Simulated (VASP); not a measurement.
# BaLa2NiO5 (P1) in VASP: single point with r2SCAN

Aim: the single point of BaLa2NiO5 with r2SCAN.

Program: VASP 6.6.1. These are calculated values, not measurements. Logs are shortened: lines on timing, memory, paths and dates and some standing lists are left out, and cuts for length are marked.

## 1. The cell of the first run

The typed cell holds 9 atoms: a = 6.005 Å, b = 3.840 Å, c = 6.947 Å, α = 73.57°, β = 66.17°, γ = 90.04°.

## 2. Single point, r2SCAN

Contents of POSCAR:

```
BaLa2NiO5
1.0
   -0.0016660000      6.0042580000      0.0976880000
    3.8401280000     -0.0010710000     -0.0150750000
    1.9422300000      2.9057480000     -6.0040920000
Ba Ni La O
1 1 2 5
Direct
    0.0181660000      0.0366350000      0.9946590000
    0.4935670000      0.4981710000      0.9878730000
    0.6940410000      0.2010680000      0.5974600000
    0.2926850000      0.8190830000      0.4035360000
    0.1168390000      0.3725320000      0.2952320000
    0.5878970000      0.3375360000      0.2928420000
    0.8878710000      0.6278660000      0.7089510000
    0.3993290000      0.6241560000      0.7184930000
    0.5132000000      0.9934930000      0.0057780000
```

Contents of INCAR.step1:

```
PREC = Accurate
ENCUT = 520
ISMEAR = -5
SIGMA = 0.1
LREAL = False
LASPH = True
NELM = 100
LMAXMIX = 6
GGA = PE
ALGO = Normal
EDIFF = 1E-4
LWAVE = True
LCHARG = False
```

Contents of INCAR.step2:

```
PREC = Accurate
ENCUT = 520
EDIFF = 1E-7
ISMEAR = -1
SIGMA = 0.1
LREAL = False
LASPH = True
NELM = 100
ALGO = Normal
ISIF = 2
LWAVE = False
LCHARG = False
LMAXMIX = 6
METAGGA = R2SCAN
LMIXTAU = True
LORBIT = 10
ISTART = 1
```

Contents of KPOINTS:

```
Automatic mesh
0
Gamma
  4 5 3
  0 0.5 0.5
```

Potentials or basis: VASP PAW PBE potentials, release 64 (Ba_sv, Ni, La, O).

On the command line:

```bash
cat potpaw_PBE.64/Ba_sv/POTCAR potpaw_PBE.64/Ni/POTCAR potpaw_PBE.64/La/POTCAR potpaw_PBE.64/O/POTCAR > POTCAR
cp INCAR.step1 INCAR
mpirun -np 1 vasp_std > vasp.out
cp INCAR.step2 INCAR
mpirun -np 1 vasp_std > vasp.out
```

OUTCAR:

```text
PREC = Accurate
   ENCUT = 520
   EDIFF = 1E-7
   ISMEAR = -1
   LREAL = False
   LASPH = True
   NELM = 100
   ISIF = 2
   METAGGA = R2SCAN
   LORBIT = 10
   ISTART = 1

 ion  position               nearest neighbor table
   1  0.018  0.037  0.995-   8 2.83   7 2.90   5 2.98   9 3.01   9 3.01   5 3.03   6 3.06   8 3.10
                             7 3.17   6 3.27   2 3.34   2 3.52   2 3.63   4 3.73   2 3.79   3 3.80
   2  0.494  0.498  0.988-   9 1.91   9 1.95   8 2.10   7 2.31   6 2.33   5 2.33   3 3.04   3 3.05
                             4 3.08   4 3.24   1 3.34   1 3.52   1 3.63   1 3.79
   3  0.694  0.201  0.597-   6 2.37   8 2.46   7 2.47   9 2.47   5 2.49   8 2.55   7 2.56   2 3.04
                             2 3.05   4 3.68   1 3.80   1 3.89   1 4.08   1 4.17
   4  0.293  0.819  0.404-   6 2.39   9 2.42   7 2.43   5 2.44   8 2.44   5 2.45   6 2.62   2 3.08
                             2 3.24   3 3.68   1 3.73   1 4.02   1 4.05   1 4.09
   5  0.117  0.373  0.295-   2 2.33   4 2.44   4 2.45   3 2.49   1 2.98   1 3.03
   6  0.588  0.338  0.293-   2 2.33   3 2.37   4 2.39   4 2.62   1 3.06   1 3.27
   7  0.888  0.628  0.709-   2 2.31   4 2.43   3 2.47   3 2.56   1 2.90   1 3.17
   8  0.399  0.624  0.718-   2 2.10   4 2.44   3 2.46   3 2.55   1 2.83   1 3.10
   9  0.513  0.993  0.006-   2 1.91   2 1.95   4 2.42   3 2.47   1 3.01   1 3.01

  LATTYP: Found a triclinic cell.
 ALAT       =     6.9224228521
 B/A-ratio  =     0.8674784809
 C/A-ratio  =     0.5547418615
 COS(alpha) =     0.0006201493
 COS(beta)  =     0.2708854160
 COS(gamma) =     0.4058598707

  Lattice vectors:

 A1 = (   1.8978980000,  -2.9068190000,   5.9890170000)
 A2 = (   0.0016660000,  -6.0042580000,  -0.0976880000)
 A3 = (   3.8401280000,  -0.0010710000,  -0.0150750000)

Analysis of symmetry for initial positions (statically):
=====================================================================
 Subroutine PRICEL returns:
 Original cell was already a primitive cell.

 Routine SETGRP: Setting up the symmetry group for a
 triclinic supercell.

 Subroutine GETGRP returns: Found  1 space group operations
 (whereof  1 operations were pure point group operations)
 out of a pool of  2 trial point group operations.

The static configuration has the point symmetry C_1 .

Analysis of symmetry for dynamics (positions and initial velocities):
=====================================================================
 Subroutine PRICEL returns:
 Original cell was already a primitive cell.

 Routine SETGRP: Setting up the symmetry group for a
 triclinic supercell.

 Subroutine GETGRP returns: Found  1 space group operations
 (whereof  1 operations were pure point group operations)
 out of a pool of  2 trial point group operations.

The dynamic configuration has the point symmetry C_1 .

 Subroutine INISYM returns: Found  1 space group operations
 (whereof  1 operations are pure point group operations),
 and found     1 'primitive' translations

----------------------------------------------------------------------------------------

                                     Primitive cell

  volume of cell :     139.3514

  direct lattice vectors                    reciprocal lattice vectors
    -0.001666000  6.004258000  0.097688000     0.000360488  0.165245541  0.080089054
     3.840128000 -0.001071000 -0.015075000     0.260736282 -0.001289759  0.083719922
     1.942230000  2.905748000 -6.004092000    -0.000648788  0.002691822 -0.165460213

  length of vectors
     6.005052860  3.840157739  6.947283610     0.183631357  0.273850502  0.165483379

  position of ions in fractional coordinates (direct lattice)
     0.018166000  0.036635000  0.994659000
     0.493567000  0.498171000  0.987873000
     0.694041000  0.201068000  0.597460000
     0.292685000  0.819083000  0.403536000
     0.116839000  0.372532000  0.295232000
     0.587897000  0.337536000  0.292842000
     0.887871000  0.627866000  0.708951000
[... 28 lines left out ...]
    -0.000216263  0.000897274 -0.055153404     0.000000000 -0.000000000  0.333333333

  Length of vectors
     0.045907839  0.054770100  0.055161126

  Shift w.r.t. Gamma in fractional coordinates (k-lattice)
     0.000000000  0.500000000  0.500000000

 Subroutine IBZKPT returns following result:
 ===========================================

 Found     31 irreducible k-points:

 Following reciprocal coordinates:
            Coordinates               Weight
  0.000000  0.100000  0.166667      2.000000
  0.250000  0.100000  0.166667      2.000000
  0.500000  0.100000  0.166667      2.000000
 -0.250000  0.100000  0.166667      2.000000
 -0.000000  0.300000  0.166667      2.000000
  0.250000  0.300000  0.166667      2.000000
[... 16 lines left out ...]
  0.500000  0.100000  0.500000      2.000000
 -0.250000  0.100000  0.500000      2.000000
 [... further k-points ...]
   k-points           NKPTS =     31   k-points in BZ     NKDIM =     31   number of bands    NBANDS=     43
   number of dos      NEDOS =    301   number of ions     NIONS =      9
   total plane-waves  NPLWV =  77760
   dimension x,y,z NGX =    48 NGY =   30 NGZ =   54
   dimension x,y,z NGXF=    96 NGYF=   60 NGZF=  108
   ions per type =               1   1   2   5
   NGX,Y,Z   is equivalent  to a cutoff of  13.29, 12.99, 12.92 a.u.
   NGXF,Y,Z  is equivalent  to a cutoff of  26.58, 25.97, 25.84 a.u.
 SYSTEM =  unknown system
   PREC   = accura    normal or accurate (medium, high low for compatibility)
   ISTART =      1    job   : 0-new  1-cont  2-samecut
   ICHARG =      0    charge: 1-file 2-atom 10-const
   ISPIN  =      1    spin polarized calculation?
   LNONCOLLINEAR =      F non collinear calculations
   LSORBIT =      F    spin-orbit coupling
   LASPH  =      T    aspherical Exc in radial PAW
   ENCUT  =  520.0 eV  38.22 Ry    6.18 a.u.  11.17  7.14 12.92*2*pi/ulx,y,z
   NELM   =    100;   NELMIN=  2; NELMDL=  0     # of ELM steps
   EDIFF  = 0.1E-06   stopping-criterion for ELM
   LREAL  =      F    real-space projection
   EDIFFG = 0.1E-05   stopping-criterion for IOM
   NSW    =      0    number of steps for IOM
   IBRION =     -1    ionic relax: 0-MD 1-quasi-New 2-CG
   NFREE  =      0    steps in history (QN), initial steepest desc. (CG)
   ISIF   =      2    stress and relaxation
   ISYM   =      2    0-nonsym 1-usesym 2-fastsym
   POTIM  = 0.5000    time-step for ionic-motion
   TEBEG  =    0.0;   TEEND  =   0.0 temperature during run
   PSTRESS=    0.0 pullay stress
   NELECT =      72.0000    total number of electrons
   NUPDOWN=      -1.0000    fix difference up-down
   EMIN   =  10.00;   EMAX   =-10.00  energy-range for DOS
   EFERMI =   0.00;   METHOD = LEGACY
   ISMEAR =    -1;   SIGMA  =   0.10  broadening in eV -4-tet -1-fermi 0-gaus
   EFERMI_NEDOS =   21; number of points for ismear=-14 and -15
   IALGO  =     38    algorithm
   IMIX   =      4    mixing-type and parameters
     AMIX     =   0.40;   BMIX     =  1.00
     AMIX_MAG =   1.60;   BMIX_MAG =  1.00
  volume/ion in A,a.u.               =      15.48       104.49
  Fermi-wavevector in a.u.,A,eV,Ry     =   1.313657  2.482451 23.479488  1.725694
  Thomas-Fermi vector in A             =   2.443964
   LORBIT       =     10    0 simple, 1 ext, 2 COOP (PROOUT), +10 PAW based schemes
   METAGGA = R2SCAN    functional components
   LHFCALC =     F    Hartree Fock is set to
   AEXX    =    0.0000 exact exchange contribution
   IVDW    =     0    specifies the selected vdW correction
   LEPSILON=     F    determine dielectric tensor
   LRPA    =     F    only Hartree local field effects (RPA)
 non-spin polarized calculation
  energy-cutoff  :      520.00
  volume of cell :      139.35
 maximum number of plane-waves:      3774
 NGX is ok and might be reduce to    48

 number of electron      72.0000005 magnetization

 Free energy of the ion-electron system (eV)
  ---------------------------------------------------
  ext. energy  EPLUGINS =         0.00000000
  ---------------------------------------------------
  free energy    TOTEN  =      -153.06499989 eV

  energy without entropy =     -152.91327323  energy(sigma->0) =     -152.98913656

 E-fermi :   6.7432     XC(G=0): -11.2603

 val. band max:        6.7420142843   @ k =   0.5000  -0.1000   0.1667
 cond. band min:       6.7508528227   @ k =   0.5000   0.1000   0.5000
 fundamental gap:      0.0088385384
 Fermi energy:         6.7432230493

 k-point     1 :       0.0000    0.1000    0.1667
  band No.  band energies     occupation
      1     -25.8783      2.00000
      2     -25.5625      2.00000
      3     -22.0543      2.00000
      4     -13.3511      2.00000
      5     -13.2088      2.00000
      6     -12.8238      2.00000
[... 1093 lines left out ...]
     42      10.6715      0.00000
     43      10.7604      0.00000

 [... further k-points ...]

------------------------ aborting loop because EDIFF is reached ----------------------------------------

  FORCE on cell =-STRESS in cart. coord.  units (eV):
  Direction    XX          YY          ZZ          XY          YZ          ZX
  --------------------------------------------------------------------------------------
  -------------------------------------------------------------------------------------
  Total       -0.6076211      1.6784806     -1.3160125      0.7733963     -0.0980368      0.3924905
  in kB       -6.9860545     19.2981406    -15.1307045      8.8920362     -1.1271675      4.5126149
  external PRESSURE =      -0.9395395 kB  Pullay stress =       0.0000000 kB

 VOLUME and BASIS-vectors are now :
 -----------------------------------------------------------------------------
  energy-cutoff  :      520.00
  volume of cell :      139.35
      direct lattice vectors                 reciprocal lattice vectors
    -0.001666000  6.004258000  0.097688000     0.000360488  0.165245541  0.080089054
     3.840128000 -0.001071000 -0.015075000     0.260736282 -0.001289759  0.083719922
     1.942230000  2.905748000 -6.004092000    -0.000648788  0.002691822 -0.165460213

 POSITION                                       TOTAL-FORCE (eV/Angst)
 -----------------------------------------------------------------------------------
      2.07251      2.99926     -5.97080        -0.035708     -0.694991     -0.204758
      3.83089      5.83348     -5.89057         0.431943      0.635894     -0.546324
      1.93138      5.90305     -3.52244        -0.121834      0.911310      0.017388
      3.92866      2.92905     -2.40662        -0.625429      0.090541      0.181675
      2.00378      1.55900     -1.76680        -0.238862     -0.813903      0.225728
      1.86397      4.38045     -1.70591         0.327391      0.407367      0.164116
      3.78655      7.39037     -4.17934         0.299942     -0.020500     -0.032880
      3.79165      4.48477     -4.28430         0.231843     -0.045069     -0.355036
      3.82551      3.09711      0.00046        -0.269286     -0.470648      0.550090
 -----------------------------------------------------------------------------------
    total drift:                                0.001425      0.004927     -0.011135

  FREE ENERGIE OF THE ION-ELECTRON SYSTEM (eV)
  ---------------------------------------------------
  free  energy   TOTEN  =      -153.0649998875 eV

  energy  without entropy=     -152.9132732269  energy(sigma->0) =     -152.98913656

 total charge

# of ion       s       p       d       f       tot
--------------------------------------------------
    1        2.010   5.630   0.230   0.000   7.869
    2        0.332   0.423   8.330   0.000   9.086
    3        1.997   5.729   0.647   0.236   8.609
    4        1.999   5.733   0.658   0.247   8.636
    5        1.568   3.435   0.000   0.000   5.003
    6        1.570   3.428   0.000   0.000   4.998
    7        1.568   3.426   0.000   0.000   4.993
    8        1.566   3.446   0.000   0.000   5.013
    9        1.565   3.484   0.000   0.000   5.049
--------------------------------------------------
tot         14.174  34.734   9.864   0.483  59.256
```

Run time: 34 min. Hardware: 1 thread of AMD EPYC 7R43 (Zen 3), shared host; peak memory 0.38 GiB.

What came out:

```
Free energy                                           : -153.0650 eV
Pressure                                              : -0.1 GPa
Largest force                                         : 0.943 eV/Å
Band gap on the k mesh                                : zero (bands 36 and 37 overlap by 0.15 eV)
Valence electrons inside the program's atomic spheres : Ba 7.87; Ni 9.09; La 8.61, 8.64; O 5.00, 4.99, 5.01, 5.05 (each value once)
```

Forces on the atoms (eV/Å):
```
Ba  -0.036 -0.695 -0.205
Ni   0.432  0.636 -0.546
La  -0.122  0.911  0.017
La  -0.625  0.091  0.182
O   -0.239 -0.814  0.226
O    0.327  0.407  0.164
O    0.300 -0.021 -0.033
O    0.232 -0.045 -0.355
O   -0.269 -0.471  0.550
```

Caveat: the PAW data sets were made with another functional, which shifts forces and pressure a little; spin-orbit coupling is left out, which moves the levels of the heavy elements; the run has no spin polarisation; semilocal functionals often make such compounds metallic where correlation or magnetic order opens a gap, which also shifts bond lengths.
